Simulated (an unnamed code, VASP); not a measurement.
# One calculation of Si, two programs

The input POSCAR:

```
Si
1.0
    2.5467902208      0.0000000000      0.0000000000
   -1.2733951104      2.2055850293      0.0000000000
    0.0000000000      0.0000000000      2.6573978712
Si
1
Direct
    0.0000000000      0.0000000000      0.0000000000
```

Contents of INCAR.step1:

```
SYSTEM = Si
PREC = Accurate
ENCUT = 520
ISMEAR = 0
SIGMA = 0.15
LREAL = .FALSE.
LASPH = .TRUE.
NELM = 80
NBANDS = 8
GGA = PE
ALGO = Normal
EDIFF = 1E-4
LWAVE = .TRUE.
LCHARG = .FALSE.
```

The input INCAR.step2:

```
SYSTEM = Si
PREC = Accurate
ENCUT = 520
EDIFF = 1E-7
ISMEAR = 0
SIGMA = 0.15
LREAL = .FALSE.
LASPH = .TRUE.
NELM = 80
ALGO = Normal
ISIF = 2
LWAVE = .FALSE.
LCHARG = .TRUE.
METAGGA = R2SCAN
LMIXTAU = .TRUE.
LELF = .TRUE.
LVHAR = .TRUE.
NBANDS = 8
ISTART = 1
```

Contents of KPOINTS:

```
Automatic mesh
0
G
  30 30 26
  0 0 0
```

Input for the unnamed code:

```yaml
crystal:
  lattice:
    - [2.5467902208, 0.0, 0.0]
    - [-1.2733951104, 2.2055850293, 0.0]
    - [0.0, 0.0, 2.6573978712]
  atoms:
    - { symbol: Si, position: [0.0, 0.0, 0.0] }
basis:
  ecutwfc: 500
kpoints:
  mp_grid: { grid: [30, 30, 26] }
hamiltonian:
  xc: r2scan
scf:
  occupations: { method: gaussian, width: 0.15 }
output:
  forces: true
  stress: true
  eigenvalues: true
```

Alike in both runs: task single point; functional r2SCAN; k mesh 30 × 30 × 26; occupations gaussian, width 0.15 eV; no spin polarisation.

|  | VASP | unnamed code |
| --- | --- | --- |
| version | VASP 6.6.1 | unnamed code |
| potentials or method | VASP PAW PBE potentials, release 64 (Si) | scalar-relativistic, plane waves, PAW |
| plane-wave cutoff (eV) | 520 | 500 |
| valence electrons in the cell | 4 | 4 |

```csv
,VASP,unnamed code,unnamed code less VASP
gap on the k mesh at the Fermi level (eV),none,none,-
pressure (GPa),0.9,0.9,+0.08
"traceless stress, the component that is largest in VASP (GPa)",-14.72,-14.71,+0.008
```

VASP's potentials were made for PBE, not for r2SCAN. A gap of «none» marks a metal or a gap that the smearing closes. The functional is the same, so the differences come from potentials, cutoffs and numerics.

Time and hardware:

|  | unnamed code | VASP |
| --- | --- | --- |
| wall time | 9.7 s | not given |
| run on | 1 thread | 1 core |
| processor | Intel Xeon Platinum 8488C (Sapphire Rapids) | AMD EPYC 7R43 (Zen 3) |
| launch command | `dft run input.yaml --threads 1 --pin off --max-ram 2560MiB --backend cpu --events-out ev --progress --plain --runs-dir out` | `mpirun -np 1 vasp_std > vasp.out` |

Each time is that of a single run on a shared host, so it is rough. A time includes anything else that the run computed. The unnamed code was a development build.
